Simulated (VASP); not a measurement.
# SnO (P4/nmm) in VASP: notebook

Aim: see how the results for SnO move with the level of theory and the settings. Levels: r2SCANh, r2SCAN50. Tasks: single point.

All numbers are computed with VASP 6.6.1; they aren't measurements. Logs are shortened: lines on timing, memory, paths and dates and some standing lists are left out, and cuts for length are marked.

## (1) The cell of the first run

The structure is tetragonal, space group P4/nmm (No. 129). Conventional cell: a = 3.814 Å, b = 3.814 Å, c = 4.887 Å, α = 90.00°, β = 90.00°, γ = 90.00°. Within 2.9 Å of Sn (site symmetry 4mm) lie 4 O at 2.23 Å. O (site symmetry -4m2) has 4 Sn at 2.23 Å and 4 O at 2.70 Å within 2.9 Å.

## (2) Single point, r2SCANh

POSCAR

```
SnO
1.0
    3.8136952200      0.0000000000      0.0000000000
    0.0000000000      3.8136952200      0.0000000000
    0.0000000000      0.0000000000      4.8869133000
Sn O
2 2
Direct
    0.5000000000      0.0000000000      0.7646261400
    0.0000000000      0.5000000000      0.2353738600
    0.0000000000      0.0000000000      0.0000000000
    0.5000000000      0.5000000000      0.0000000000
```

INCAR.step1

```
ALGO = Normal
EDIFF = 1E-5
ENCUT = 520
GGA = PE
ISIF = 2
ISMEAR = -1
LASPH = True
LREAL = False
LWAVE = True
NBANDS = 28
NELM = 100
PREC = Accurate
SIGMA = 0.05
```

INCAR.step2

```
AEXX = 0.1
ALGO = Normal
EDIFF = 1E-6
ENCUT = 520
ISIF = 2
ISMEAR = -1
ISTART = 1
LASPH = True
LCHARG = True
LELF = True
LHFCALC = True
LMIXTAU = True
LREAL = False
LVHAR = True
LWAVE = False
METAGGA = R2SCAN
NBANDS = 28
NELM = 100
PREC = Accurate
PRECFOCK = Normal
SIGMA = 0.05
```

KPOINTS

```
k-points
0
Gamma
  4 4 3
```

Potentials or basis: VASP PAW PBE potentials, release 64 (Sn_d, O).

Launch:

```bash
$ cat potpaw_PBE.64/Sn_d/POTCAR potpaw_PBE.64/O/POTCAR > POTCAR
$ cp INCAR.step1 INCAR
$ mpirun -np 1 vasp_std > vasp.out
$ cp INCAR.step2 INCAR
$ mpirun -np 1 vasp_std > vasp.out
```

OUTCAR:

```text
AEXX = 0.1
   EDIFF = 1E-6
   ENCUT = 520
   ISIF = 2
   ISMEAR = -1
   ISTART = 1
   LASPH = True
   LHFCALC = True
   LREAL = False
   METAGGA = R2SCAN
   NELM = 100
   PREC = Accurate
   PRECFOCK = Normal

 ion  position               nearest neighbor table
   1  0.500  0.000  0.765-   3 2.23   4 2.23   4 2.23   3 2.23   2 3.54   2 3.54   2 3.54   2 3.54
                             2 3.74   2 3.74   2 3.74   2 3.74
   2  0.000  0.500  0.235-   3 2.23   4 2.23   3 2.23   4 2.23   1 3.54   1 3.54   1 3.54   1 3.54
                             1 3.74   1 3.74   1 3.74   1 3.74
   3  0.000  0.000  0.000-   1 2.23   2 2.23   2 2.23   1 2.23
   4  0.500  0.500  0.000-   1 2.23   2 2.23   1 2.23   2 2.23

  LATTYP: Found a simple tetragonal cell.
 ALAT       =     3.8136952200
 C/A-ratio  =     1.2814116016

  Lattice vectors:

 A1 = (   3.8136952200,   0.0000000000,   0.0000000000)
 A2 = (   0.0000000000,   3.8136952200,   0.0000000000)
 A3 = (   0.0000000000,   0.0000000000,   4.8869133000)

Analysis of symmetry for initial positions (statically):
=====================================================================
 Subroutine PRICEL returns:
 Original cell was already a primitive cell.

 Routine SETGRP: Setting up the symmetry group for a
 simple tetragonal supercell.

 Subroutine GETGRP returns: Found 16 space group operations
 (whereof  8 operations were pure point group operations)
 out of a pool of 16 trial point group operations.

The static configuration has the point symmetry D_2d.
 The point group associated with its full space group is D_4h.

Analysis of symmetry for dynamics (positions and initial velocities):
=====================================================================
 Subroutine PRICEL returns:
 Original cell was already a primitive cell.

 Routine SETGRP: Setting up the symmetry group for a
 simple tetragonal supercell.

 Subroutine GETGRP returns: Found 16 space group operations
 (whereof  8 operations were pure point group operations)
 out of a pool of 16 trial point group operations.

The dynamic configuration has the point symmetry D_2d.
 The point group associated with its full space group is D_4h.

 Subroutine INISYM returns: Found 16 space group operations
 (whereof  8 operations are pure point group operations),
 and found     1 'primitive' translations

----------------------------------------------------------------------------------------

                                     Primitive cell

  volume of cell :      71.0766

  direct lattice vectors                    reciprocal lattice vectors
     3.813695220  0.000000000  0.000000000     0.262212878  0.000000000  0.000000000
     0.000000000  3.813695220  0.000000000     0.000000000  0.262212878  0.000000000
     0.000000000  0.000000000  4.886913300     0.000000000  0.000000000  0.204628144

  length of vectors
     3.813695220  3.813695220  4.886913300     0.262212878  0.262212878  0.204628144

  position of ions in fractional coordinates (direct lattice)
     0.500000000  0.000000000  0.764626140
     0.000000000  0.500000000  0.235373860
     0.000000000  0.000000000  0.000000000
     0.500000000  0.500000000  0.000000000

  ion indices of the primitive-cell ions
   primitive index   ion index
                 1           1
                 2           2
                 3           3
                 4           4

----------------------------------------------------------------------------------------

 KPOINTS: k-points

Automatic generation of k-mesh.
 Grid dimensions read from file:
 generate k-points for:    4    4    3

 Generating k-lattice:

  Cartesian coordinates                     Fractional coordinates (reciprocal lattice)
     0.065553220  0.000000000  0.000000000     0.250000000  0.000000000  0.000000000
     0.000000000  0.065553220  0.000000000     0.000000000  0.250000000  0.000000000
     0.000000000  0.000000000  0.068209381     0.000000000  0.000000000  0.333333333

  Length of vectors
     0.065553220  0.065553220  0.068209381

  Shift w.r.t. Gamma in fractional coordinates (k-lattice)
     0.000000000  0.000000000  0.000000000

 Subroutine IBZKPT returns following result:
 ===========================================

 Found     12 irreducible k-points:

 Following reciprocal coordinates:
            Coordinates               Weight
  0.000000  0.000000  0.000000      1.000000
  0.250000  0.000000  0.000000      4.000000
  0.500000  0.000000  0.000000      2.000000
  0.250000  0.250000  0.000000      4.000000
  0.500000  0.250000  0.000000      4.000000
  0.500000  0.500000  0.000000      1.000000
  0.000000  0.000000  0.333333      2.000000
  0.250000  0.000000  0.333333      8.000000
  0.500000  0.000000  0.333333      4.000000
  0.250000  0.250000  0.333333      8.000000
  0.500000  0.250000  0.333333      8.000000
  0.500000  0.500000  0.333333      2.000000
   k-points           NKPTS =     12   k-points in BZ     NKDIM =     48   number of bands    NBANDS=     28
   number of dos      NEDOS =    301   number of ions     NIONS =      4
   total plane-waves  NPLWV =  28224
   dimension x,y,z NGX =    28 NGY =   28 NGZ =   36
   dimension x,y,z NGXF=    56 NGYF=   56 NGZF=   72
   ions per type =               2   2
   NGX,Y,Z   is equivalent  to a cutoff of  12.21, 12.21, 12.25 a.u.
   NGXF,Y,Z  is equivalent  to a cutoff of  24.41, 24.41, 24.49 a.u.
 SYSTEM =  unknown system
   PREC   = accura    normal or accurate (medium, high low for compatibility)
   ISTART =      1    job   : 0-new  1-cont  2-samecut
   ICHARG =      0    charge: 1-file 2-atom 10-const
   ISPIN  =      1    spin polarized calculation?
   LNONCOLLINEAR =      F non collinear calculations
   LSORBIT =      F    spin-orbit coupling
   LASPH  =      T    aspherical Exc in radial PAW
   ENCUT  =  520.0 eV  38.22 Ry    6.18 a.u.   7.09  7.09  9.09*2*pi/ulx,y,z
   NELM   =    100;   NELMIN=  2; NELMDL=  0     # of ELM steps
   EDIFF  = 0.1E-05   stopping-criterion for ELM
   LREAL  =      F    real-space projection
   EDIFFG = 0.1E-04   stopping-criterion for IOM
   NSW    =      0    number of steps for IOM
   IBRION =     -1    ionic relax: 0-MD 1-quasi-New 2-CG
   NFREE  =      0    steps in history (QN), initial steepest desc. (CG)
   ISIF   =      2    stress and relaxation
   ISYM   =      3    0-nonsym 1-usesym 2-fastsym
   POTIM  = 0.5000    time-step for ionic-motion
   TEBEG  =    0.0;   TEEND  =   0.0 temperature during run
   PSTRESS=    0.0 pullay stress
   NELECT =      40.0000    total number of electrons
   NUPDOWN=      -1.0000    fix difference up-down
   EMIN   =  10.00;   EMAX   =-10.00  energy-range for DOS
   EFERMI =   0.00;   METHOD = LEGACY
   ISMEAR =    -1;   SIGMA  =   0.05  broadening in eV -4-tet -1-fermi 0-gaus
   EFERMI_NEDOS =   21; number of points for ismear=-14 and -15
   IALGO  =     38    algorithm
   IMIX   =      1    mixing-type and parameters
     AMIX     =   0.40;   BMIX     =  1.00
     AMIX_MAG =   1.60;   BMIX_MAG =  1.00
  volume/ion in A,a.u.               =      17.77       119.91
  Fermi-wavevector in a.u.,A,eV,Ry     =   1.351614  2.554180 24.855939  1.826860
  Thomas-Fermi vector in A             =   2.479021
   LORBIT       =      0    0 simple, 1 ext, 2 COOP (PROOUT), +10 PAW based schemes
   METAGGA = R2SCAN    functional components
   LHFCALC =     T    Hartree Fock is set to
   PRECFOCK=normal    Normal, Fast or Accurate (Low or Medium for compatibility)
   ENCUT4O =  -1.0   cutoff for four orbital integrals eV
   NKREDX  =     1    reduce k-point grid by
   NKREDY  =     1    reduce k-point grid by
   NKREDZ  =     1    reduce k-point grid by
   AEXX    =    0.1000 exact exchange contribution
   HFSCREEN=    0.0000 screening length (either q_TF or 0.3 A-1)
   HFSCREENC=   0.0000 screening length for correlation (either q_TF or 0.3 A-1)
   ENCUTFOCK=  -1.0 apply spherical cutoff to Coloumb kernel
   IVDW    =     0    specifies the selected vdW correction
   LEPSILON=     F    determine dielectric tensor
   LRPA    =     F    only Hartree local field effects (RPA)
 non-spin polarized calculation
  energy-cutoff  :      520.00
  volume of cell :       71.08
 maximum number of plane-waves:      1926
  NGX = 24; NGY = 24; NGZ = 28

 number of electron      39.9999978 magnetization

 Free energy of the ion-electron system (eV)
  ---------------------------------------------------
  ext. energy  EPLUGINS =         0.00000000
  ---------------------------------------------------
  free energy    TOTEN  =       -65.52913423 eV

  energy without entropy =      -65.52909111  energy(sigma->0) =      -65.52911267

 E-fermi :   7.0839     XC(G=0):  -9.8856

 val. band max:        6.7514609393   @ k =   0.0000   0.0000   0.0000
 cond. band min:       7.4510094139   @ k =   0.5000   0.5000   0.0000
 fundamental gap:      0.6995484746
 Fermi energy:         7.0838905383

 k-point     1 :       0.0000    0.0000    0.0000
  band No.  band energies     occupation
      1     -17.0031      2.00000
      2     -16.4421      2.00000
      3     -16.4231      2.00000
      4     -16.4231      2.00000
      5     -16.3746      2.00000
      6     -16.3512      2.00000
[... 20 lines left out ...]
     27      14.3872      0.00000
     28      14.9959      0.00000

 k-point     2 :       0.2500    0.0000    0.0000
  band No.  band energies     occupation
      1     -16.9684      2.00000
      2     -16.6133      2.00000
      3     -16.4131      2.00000
      4     -16.4095      2.00000
      5     -16.4067      2.00000
      6     -16.3801      2.00000
[... 20 lines left out ...]
     27      14.9503      0.00000
     28      18.3188      0.00000

 k-point     3 :       0.5000    0.0000    0.0000
  band No.  band energies     occupation
      1     -16.8585      2.00000
      2     -16.8585      2.00000
      3     -16.3928      2.00000
      4     -16.3928      2.00000
      5     -16.3891      2.00000
      6     -16.3891      2.00000
[... 244 lines left out ...]
      3     -16.4041      2.00000
      4     -16.4041      2.00000
      5     -16.3802      2.00000
      6     -16.3802      2.00000
[... 20 lines left out ...]
     27      16.7324      0.00000
     28      16.7324      0.00000

 k-point    12 :       0.5000    0.5000    0.3333
  band No.  band energies     occupation
      1     -16.9084      2.00000
      2     -16.9084      2.00000
      3     -16.3877      2.00000
      4     -16.3877      2.00000
      5     -16.3767      2.00000
      6     -16.3767      2.00000
[... 20 lines left out ...]
     27      16.9982      0.00000
     28      16.9982      0.00000

------------------------ aborting loop because EDIFF is reached ----------------------------------------

  FORCE on cell =-STRESS in cart. coord.  units (eV):
  Direction    XX          YY          ZZ          XY          YZ          ZX
  --------------------------------------------------------------------------------------
  -------------------------------------------------------------------------------------
  Total       -0.5040710     -0.5040710     -0.2884182      0.0000000      0.0000000      0.0000000
  in kB      -11.3625466    -11.3625466     -6.5013972      0.0000000      0.0000000      0.0000000
  external PRESSURE =      -9.7421635 kB  Pullay stress =       0.0000000 kB

 VOLUME and BASIS-vectors are now :
 -----------------------------------------------------------------------------
  energy-cutoff  :      520.00
  volume of cell :       71.08
      direct lattice vectors                 reciprocal lattice vectors
     3.813695220  0.000000000  0.000000000     0.262212878  0.000000000  0.000000000
     0.000000000  3.813695220  0.000000000     0.000000000  0.262212878  0.000000000
     0.000000000  0.000000000  4.886913300     0.000000000  0.000000000  0.204628144

 POSITION                                       TOTAL-FORCE (eV/Angst)
 -----------------------------------------------------------------------------------
      1.90685      0.00000      3.73666         0.000000      0.000000      0.153510
      0.00000      1.90685      1.15025         0.000000      0.000000     -0.153510
      0.00000      0.00000      0.00000         0.000000      0.000000     -0.000000
      1.90685      1.90685      0.00000         0.000000     -0.000000     -0.000000
 -----------------------------------------------------------------------------------
    total drift:                               -0.000001     -0.000000      0.000002

  FREE ENERGIE OF THE ION-ELECTRON SYSTEM (eV)
  ---------------------------------------------------
  free  energy   TOTEN  =       -65.5291342258 eV

  energy  without entropy=      -65.5290911078  energy(sigma->0) =      -65.52911267
```

It took 61 min on 1 thread of Oxide Virtual Turin-like, shared host; peak memory 0.18 GiB.

What came out:

```yaml
Free_energy: -65.5291 eV
Pressure: -1.0 GPa
Largest_force: 0.154 eV/Å
Band_gap_on_the_k_mesh: 0.70 eV (least direct gap 2.88 eV)
```

Forces in eV/Å, atoms in the order of the input:
```
Sn   0.000  0.000  0.154
Sn   0.000  0.000 -0.154
O    0.000  0.000  0.000
O    0.000  0.000  0.000
```

Caveat: the k points lie up to 0.43 Å⁻¹ apart; the PAW data sets were made with another functional, which shifts forces and pressure a little; spin-orbit coupling is left out, which moves the levels of the heavy elements. A k mesh can miss the band edges.

## (3) Single point, r2SCAN50

POSCAR is that of step 2.

INCAR.step1

```
SYSTEM = SnO
ALGO = Normal
EDIFF = 1E-5
ENCUT = 520
GGA = PE
ISIF = 2
ISMEAR = -1
LASPH = .True.
LCHARG = .False.
LREAL = .False.
LWAVE = .True.
NBANDS = 28
NELM = 60
PREC = Accurate
SIGMA = 0.05
```

INCAR.step2

```
SYSTEM = SnO
AEXX = 0.5
ALGO = Normal
EDIFF = 1E-6
ENCUT = 520
ISIF = 2
ISMEAR = -1
ISTART = 1
LASPH = .True.
LCHARG = .False.
LHFCALC = .True.
LMIXTAU = .True.
LREAL = .False.
LWAVE = .False.
METAGGA = R2SCAN
NBANDS = 28
NELM = 60
PREC = Accurate
PRECFOCK = Normal
SIGMA = 0.05
```

KPOINTS

```
k-points
0
Gamma
  4 4 3
  0 0 0
```

Potentials or basis: VASP PAW PBE potentials, release 64 (Sn_d, O).

Launch:

```bash
$ cat potpaw_PBE.64/Sn_d/POTCAR potpaw_PBE.64/O/POTCAR > POTCAR
$ cp INCAR.step1 INCAR
$ mpirun -np 1 vasp_std > vasp.out
$ cp INCAR.step2 INCAR
$ mpirun -np 1 vasp_std > vasp.out
```

Run time: 1.7 h. Hardware: 1 thread of Oxide Virtual Turin-like, shared host; peak memory 0.17 GiB.

Results (log left out):

```
Free energy            : -60.3179 eV
Pressure               : -5.1 GPa
Largest force          : 0.776 eV/Å
Band gap on the k mesh : 2.45 eV (least direct gap 5.04 eV)
```

Forces on the atoms (eV/Å):
```
Sn   0.000  0.000  0.776
Sn   0.000  0.000 -0.776
O    0.000  0.000  0.000
O    0.000  0.000  0.000
```

Stress tensor (GPa, compression positive):
```
-5.84  0.00  0.00
 0.00 -5.84  0.00
 0.00  0.00 -3.73
```

Levels at points of the mesh, in eV from the valence-band top:
```csv
k point,band 18,band 19,band 20,band 21,band 22,band 23
"(0.00, 0.00, 0.00)",-5.18,-5.18,0.00,5.04,7.16,7.70
"(0.50, 0.00, 0.00)",-7.10,-3.79,-3.79,6.07,6.07,9.31
"(0.50, 0.50, 0.00)",-4.41,-2.65,-2.65,2.45,2.45,7.29
```

Caveat: the k points lie up to 0.43 Å⁻¹ apart; the PAW data sets were made with another functional, which shifts forces and pressure a little; spin-orbit coupling is left out, which moves the levels of the heavy elements.
